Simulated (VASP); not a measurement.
# GaAs (F-43m) in VASP: single point with LDA

Aim: the single point of GaAs with LDA.

Program: VASP 6.6.1. These are calculated values, not measurements. Logs are shortened: lines on timing, memory, paths and dates and some standing lists are left out, and cuts for length are marked.

### 1 The cell of the first run

Symmetry: F-43m, No. 216, cubic system. Conventional cell: a = 5.603 Å, b = 5.603 Å, c = 5.603 Å, α = 90.00°, β = 90.00°, γ = 90.00°. Within 3.2 Å of Ga (site symmetry -43m) lie 4 As at 2.43 Å. Within 3.2 Å of As (site symmetry -43m) lie 4 Ga at 2.43 Å.

### 2 Single point, LDA

INCAR

```
SYSTEM = GaAs
PREC = Accurate
ENCUT = 500
EDIFF = 1E-6
ISMEAR = 0
SIGMA = 0.01
LREAL = .False.
LASPH = .True.
NELM = 120
ALGO = Normal
ISIF = 2
LWAVE = .False.
LCHARG = .False.
GGA = CA
NBANDS = 16
GGA_COMPAT = .False.
```

KPOINTS

```
Automatic mesh
0
Gamma
  12 12 12
  0 0 0
```

POSCAR

```
GaAs
1.0
    0.0000000000      2.8016260664      2.8016260664
    2.8016260664      0.0000000000      2.8016260664
    2.8016260664      2.8016260664      0.0000000000
Ga As
1 1
Direct
    0.0000000000      0.0000000000      0.0000000000
    0.2500000000      0.2500000000      0.2500000000
```

Potentials or basis: VASP PAW LDA potentials, release 64 (Ga_d, As).

Launch:

```bash
cat potpaw_LDA.64/Ga_d/POTCAR potpaw_LDA.64/As/POTCAR > POTCAR
mpirun -np 1 vasp_std > vasp.out
```

OUTCAR:

```text
SYSTEM = GaAs
   PREC = Accurate
   ENCUT = 500
   EDIFF = 1E-6
   ISMEAR = 0
   LREAL = .False.
   LASPH = .True.
   NELM = 120
   ISIF = 2
   GGA = CA

 ion  position               nearest neighbor table
   1  0.000  0.000  0.000-   2 2.43   2 2.43   2 2.43   2 2.43
   2  0.250  0.250  0.250-   1 2.43   1 2.43   1 2.43   1 2.43

  LATTYP: Found a face centered cubic cell.
 ALAT       =     5.6032521328

  Lattice vectors:

 A1 = (   0.0000000000,   2.8016260664,   2.8016260664)
 A2 = (   2.8016260664,   0.0000000000,   2.8016260664)
 A3 = (   2.8016260664,   2.8016260664,   0.0000000000)

Analysis of symmetry for initial positions (statically):
=====================================================================
 Subroutine PRICEL returns:
 Original cell was already a primitive cell.

 Routine SETGRP: Setting up the symmetry group for a
 face centered cubic supercell.

 Subroutine GETGRP returns: Found 24 space group operations
 (whereof 24 operations were pure point group operations)
 out of a pool of 48 trial point group operations.

The static configuration has the point symmetry T_d .

Analysis of symmetry for dynamics (positions and initial velocities):
=====================================================================
 Subroutine PRICEL returns:
 Original cell was already a primitive cell.

 Routine SETGRP: Setting up the symmetry group for a
 face centered cubic supercell.

 Subroutine GETGRP returns: Found 24 space group operations
 (whereof 24 operations were pure point group operations)
 out of a pool of 48 trial point group operations.

The dynamic configuration has the point symmetry T_d .

 Subroutine INISYM returns: Found 24 space group operations
 (whereof 24 operations are pure point group operations),
 and found     1 'primitive' translations

----------------------------------------------------------------------------------------

                                     Primitive cell

  volume of cell :      43.9805

  direct lattice vectors                    reciprocal lattice vectors
     0.000000000  2.801626066  2.801626066    -0.178467786  0.178467786  0.178467786
     2.801626066  0.000000000  2.801626066     0.178467786 -0.178467786  0.178467786
     2.801626066  2.801626066  0.000000000     0.178467786  0.178467786 -0.178467786

  length of vectors
     3.962097580  3.962097580  3.962097580     0.309115272  0.309115272  0.309115272

  position of ions in fractional coordinates (direct lattice)
     0.000000000  0.000000000  0.000000000
     0.250000000  0.250000000  0.250000000

  ion indices of the primitive-cell ions
   primitive index   ion index
                 1           1
                 2           2

----------------------------------------------------------------------------------------

 KPOINTS: Automatic mesh

Automatic generation of k-mesh.
 Grid dimensions read from file:
 generate k-points for:   12   12   12

 Generating k-lattice:

  Cartesian coordinates                     Fractional coordinates (reciprocal lattice)
    -0.014872315  0.014872315  0.014872315     0.083333333  0.000000000  0.000000000
     0.014872315 -0.014872315  0.014872315     0.000000000  0.083333333  0.000000000
     0.014872315  0.014872315 -0.014872315     0.000000000  0.000000000  0.083333333

  Length of vectors
     0.025759606  0.025759606  0.025759606

  Shift w.r.t. Gamma in fractional coordinates (k-lattice)
     0.000000000  0.000000000  0.000000000

 Subroutine IBZKPT returns following result:
 ===========================================

 Found     72 irreducible k-points:

 Following reciprocal coordinates:
            Coordinates               Weight
  0.000000  0.000000  0.000000      1.000000
  0.083333  0.000000  0.000000      8.000000
  0.166667  0.000000  0.000000      8.000000
  0.250000  0.000000  0.000000      8.000000
  0.333333  0.000000  0.000000      8.000000
  0.416667  0.000000  0.000000      8.000000
[... 16 lines left out ...]
  0.500000  0.166667  0.000000     24.000000
 -0.416667  0.166667  0.000000     24.000000
 [... further k-points ...]
   k-points           NKPTS =     72   k-points in BZ     NKDIM =     72   number of bands    NBANDS=     16
   number of dos      NEDOS =    301   number of ions     NIONS =      2
   total plane-waves  NPLWV =  27000
   dimension x,y,z NGX =    30 NGY =   30 NGZ =   30
   dimension x,y,z NGXF=    60 NGYF=   60 NGZF=   60
   ions per type =               1   1
   NGX,Y,Z   is equivalent  to a cutoff of  12.59, 12.59, 12.59 a.u.
   NGXF,Y,Z  is equivalent  to a cutoff of  25.18, 25.18, 25.18 a.u.
 SYSTEM =  GaAs
   PREC   = accura    normal or accurate (medium, high low for compatibility)
   ISTART =      0    job   : 0-new  1-cont  2-samecut
   ICHARG =      2    charge: 1-file 2-atom 10-const
   ISPIN  =      1    spin polarized calculation?
   LNONCOLLINEAR =      F non collinear calculations
   LSORBIT =      F    spin-orbit coupling
   LASPH  =      T    aspherical Exc in radial PAW
   ENCUT  =  500.0 eV  36.75 Ry    6.06 a.u.   7.22  7.22  7.22*2*pi/ulx,y,z
   NELM   =    120;   NELMIN=  2; NELMDL= -5     # of ELM steps
   EDIFF  = 0.1E-05   stopping-criterion for ELM
   LREAL  =      F    real-space projection
   EDIFFG = 0.1E-04   stopping-criterion for IOM
   NSW    =      0    number of steps for IOM
   IBRION =     -1    ionic relax: 0-MD 1-quasi-New 2-CG
   NFREE  =      0    steps in history (QN), initial steepest desc. (CG)
   ISIF   =      2    stress and relaxation
   ISYM   =      2    0-nonsym 1-usesym 2-fastsym
   POTIM  = 0.5000    time-step for ionic-motion
   TEBEG  =    0.0;   TEEND  =   0.0 temperature during run
   PSTRESS=    0.0 pullay stress
   NELECT =      18.0000    total number of electrons
   NUPDOWN=      -1.0000    fix difference up-down
   EMIN   =  10.00;   EMAX   =-10.00  energy-range for DOS
   EFERMI =   0.00;   METHOD = LEGACY
   ISMEAR =     0;   SIGMA  =   0.01  broadening in eV -4-tet -1-fermi 0-gaus
   EFERMI_NEDOS =   21; number of points for ismear=-14 and -15
   IALGO  =     38    algorithm
   IMIX   =      4    mixing-type and parameters
     AMIX     =   0.40;   BMIX     =  1.00
     AMIX_MAG =   1.60;   BMIX_MAG =  1.00
  volume/ion in A,a.u.               =      21.99       148.40
  Fermi-wavevector in a.u.,A,eV,Ry     =   1.215474  2.296912 20.100919  1.477376
  Thomas-Fermi vector in A             =   2.350859
   LORBIT       =      0    0 simple, 1 ext, 2 COOP (PROOUT), +10 PAW based schemes
   GGA     = CA    functional components
   LHFCALC =     F    Hartree Fock is set to
   AEXX    =    0.0000 exact exchange contribution
   IVDW    =     0    specifies the selected vdW correction
   LEPSILON=     F    determine dielectric tensor
   LRPA    =     F    only Hartree local field effects (RPA)
 non-spin polarized calculation
 Gauss-broadening in eV      SIGMA  =   0.01
  energy-cutoff  :      500.00
  volume of cell :       43.98
 maximum number of plane-waves:      1139
 NGX is ok and might be reduce to    30

 number of electron      18.0000013 magnetization

 Free energy of the ion-electron system (eV)
  ---------------------------------------------------
  ext. energy  EPLUGINS =         0.00000000
  ---------------------------------------------------
  free energy    TOTEN  =        -9.64196556 eV

  energy without entropy =       -9.64196556  energy(sigma->0) =       -9.64196556

 E-fermi :   4.1129     XC(G=0): -10.0317

 val. band max:        4.0602127906   @ k =   0.0000   0.0000   0.0000
 cond. band min:       4.5961291742   @ k =   0.0000   0.0000   0.0000
 fundamental gap:      0.5359163836
 Fermi energy:         4.1128725692

 k-point     1 :       0.0000    0.0000    0.0000
  band No.  band energies     occupation
      1     -10.9179      2.00000
      2     -10.9179      2.00000
      3     -10.9179      2.00000
      4     -10.8330      2.00000
      5     -10.8330      2.00000
      6      -8.9001      2.00000
[... 8 lines left out ...]
     15      14.2995      0.00000
     16      14.2995      0.00000

 k-point     2 :       0.0833    0.0000    0.0000
  band No.  band energies     occupation
      1     -10.9247      2.00000
      2     -10.9161      2.00000
      3     -10.9161      2.00000
      4     -10.8331      2.00000
      5     -10.8331      2.00000
      6      -8.8151      2.00000
[... 8 lines left out ...]
     15      13.7035      0.00000
     16      13.7035      0.00000

 k-point     3 :       0.1667    0.0000    0.0000
  band No.  band energies     occupation
      1     -10.9424      2.00000
      2     -10.9115      2.00000
      3     -10.9115      2.00000
      4     -10.8332      2.00000
      5     -10.8332      2.00000
      6      -8.5674      2.00000
[... 8 lines left out ...]
     15      13.1276      0.00000
     16      13.1276      0.00000

 k-point     4 :       0.2500    0.0000    0.0000
  band No.  band energies     occupation
      1     -10.9645      2.00000
      2     -10.9058      2.00000
      3     -10.9058      2.00000
      4     -10.8327      2.00000
      5     -10.8327      2.00000
      6      -8.1804      2.00000
[... 8 lines left out ...]
     15      13.1094      0.00000
     16      13.1094      0.00000
[... 324 lines left out ...]
 k-point    22 :       0.4167    0.1667    0.0000
  band No.  band energies     occupation
      1     -11.0009      2.00000
      2     -10.8936      2.00000
      3     -10.8895      2.00000
      4     -10.8405      2.00000
      5     -10.8264      2.00000
      6      -7.2929      2.00000
[... 8 lines left out ...]
     15      15.0319      0.00000
     16      15.9477      0.00000

 k-point    23 :       0.5000    0.1667    0.0000
  band No.  band energies     occupation
      1     -11.0080      2.00000
      2     -10.8928      2.00000
      3     -10.8882      2.00000
      4     -10.8373      2.00000
      5     -10.8274      2.00000
      6      -6.9171      2.00000
[... 8 lines left out ...]
     15      15.6389      0.00000
     16      16.0393      0.00000

 k-point    24 :      -0.4167    0.1667    0.0000
  band No.  band energies     occupation
      1     -11.0081      2.00000
      2     -10.8930      2.00000
      3     -10.8892      2.00000
      4     -10.8340      2.00000
      5     -10.8301      2.00000
      6      -6.8555      2.00000
[... 8 lines left out ...]
     15      14.4892      0.00000
     16      15.1648      0.00000

 [... further k-points ...]
[... 5 lines left out ...]
  --------------------------------------------------------------------------------------
  -------------------------------------------------------------------------------------
  Total        0.0865626      0.0865626      0.0865626      0.0000000     -0.0000000     -0.0000000
  in kB        3.1534102      3.1534102      3.1534102      0.0000000     -0.0000000     -0.0000000
  external PRESSURE =       3.1534102 kB  Pullay stress =       0.0000000 kB

 VOLUME and BASIS-vectors are now :
 -----------------------------------------------------------------------------
  energy-cutoff  :      500.00
  volume of cell :       43.98
      direct lattice vectors                 reciprocal lattice vectors
     0.000000000  2.801626066  2.801626066    -0.178467786  0.178467786  0.178467786
     2.801626066  0.000000000  2.801626066     0.178467786 -0.178467786  0.178467786
     2.801626066  2.801626066  0.000000000     0.178467786  0.178467786 -0.178467786

 POSITION                                       TOTAL-FORCE (eV/Angst)
 -----------------------------------------------------------------------------------
      0.00000      0.00000      0.00000         0.000000      0.000000      0.000000
      1.40081      1.40081      1.40081        -0.000000     -0.000000     -0.000000
 -----------------------------------------------------------------------------------
    total drift:                               -0.000000     -0.000000     -0.000000

  FREE ENERGIE OF THE ION-ELECTRON SYSTEM (eV)
  ---------------------------------------------------
  free  energy   TOTEN  =        -9.6419655560 eV

  energy  without entropy=       -9.6419655560  energy(sigma->0) =       -9.64196556
```

Run time: 56 s. Hardware: 1 thread of Intel Xeon (Emerald Rapids), shared host; peak memory 0.18 GiB.

Results:

| Item | Value |
| --- | --- |
| Free energy | -9.6420 eV |
| Pressure | 0.3 GPa |
| Band gap on the k mesh | 0.54 eV |

Caveat: semilocal functionals underestimate gaps, and a narrow one can read as zero. A k mesh can miss the band edges.
